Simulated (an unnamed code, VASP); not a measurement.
One calculation of SiHC, two programs

The input INCAR:

```
SYSTEM = SiHC
PREC = Accurate
ENCUT = 600
EDIFF = 1E-7
ISMEAR = 0
SIGMA = 0.1
LREAL = .False.
LASPH = .True.
NELM = 120
ALGO = Normal
ISIF = 3
LWAVE = .False.
LCHARG = .False.
GGA = PE
IBRION = 2
NSW = 90
EDIFFG = -0.04
GGA_COMPAT = .False.
NELMIN = 4
```

KPOINTS

```
Automatic mesh
0
Gamma
  6 6 4
  0 0 0
```

The input POSCAR:

```
SiHC
1.0
    3.1848395403      0.0000000000      0.0000000000
   -1.5924197702      2.7581519489      0.0000000000
    0.0000000000      0.0000000000      6.6901409753
Si H C
2 2 2
Direct
    0.0000000000      0.0000000000      0.0484493123
    0.0000000000      0.0000000000      0.5484493123
    0.6666666667      0.3333333333      0.8137501135
    0.3333333333      0.6666666667      0.3137501135
    0.6666666667      0.3333333333      0.9824405642
    0.3333333333      0.6666666667      0.4824405642
```

Input for the unnamed code:

```yaml
crystal:
  lattice:
    - [3.1848395403, 0.0, 0.0]
    - [-1.5924197702, 2.7581519489, 0.0]
    - [0.0, 0.0, 6.6901409753]
  atoms:
    - { symbol: Si, position: [0.0, 0.0, 0.0484493123] }
    - { symbol: Si, position: [0.0, 0.0, 0.5484493123] }
    - { symbol: H, position: [0.6666666667, 0.3333333333, 0.8137501135] }
    - { symbol: H, position: [0.3333333333, 0.6666666667, 0.3137501135] }
    - { symbol: C, position: [0.6666666667, 0.3333333333, 0.9824405642] }
    - { symbol: C, position: [0.3333333333, 0.6666666667, 0.4824405642] }
basis:
  ecutwfc: 420
kpoints:
  mp_grid: { grid: [6, 6, 4] }
hamiltonian:
  xc: pbe
scf:
  occupations: { method: gaussian, width: 0.1 }
  lower_state_search: "off"
output:
  forces: true
  stress: true
  eigenvalues: true
relax:
  adjacent_minimum: "off"
  f_tol: 0.04
  max_steps: 70
  cell: { stress_tol: 0.4 }
```

Change from the starting cell: species swapped into the NaSnN type (P6_3mc, No. 186).

Alike in both runs: task relaxation of cell and atoms; functional PBE; k mesh 6 × 6 × 4; occupations gaussian, width 0.1 eV; no spin polarisation.

```csv
,VASP,unnamed code
version,VASP 6.6.1,unnamed code
potentials or method,"VASP PAW PBE potentials, release 64 (Si, H, C), cutoff 600 eV","scalar-relativistic, plane waves, PAW"
valence electrons in the cell,18,18
```

```tsv
	VASP	unnamed code	unnamed code less VASP
gap on the k mesh at the Fermi level, each at its own relaxed structure (eV)	none	none	-
relaxed volume (Å³/atom)	10.48	10.38	-0.094
relaxed cell length with the largest relative difference (Å)	7.407	7.350	-0.0569
```

A gap of «none» marks a metal or a gap that the smearing closes.

The k mesh is coarse, so the values compare programs but aren't converged.

Cost of the runs:

|  | unnamed code | VASP |
| --- | --- | --- |
| wall time | 27 s | not given |
| run on | 1 thread | 1 core |
| processor | Intel Xeon at 2.7 GHz | AMD EPYC 7R13 |
| launch command | `dft run input.yaml --threads 1 --pin off --max-ram 2560MiB --backend cpu --events-out ev --progress --plain --runs-dir out` | `mpirun -np 1 vasp_std > vasp.out` |

Each run was timed once on a host shared with other jobs, which can slow it. The unnamed code's time covers its whole relaxation, of 11 steps. The unnamed code was a development build. These times show the scale of the cost.
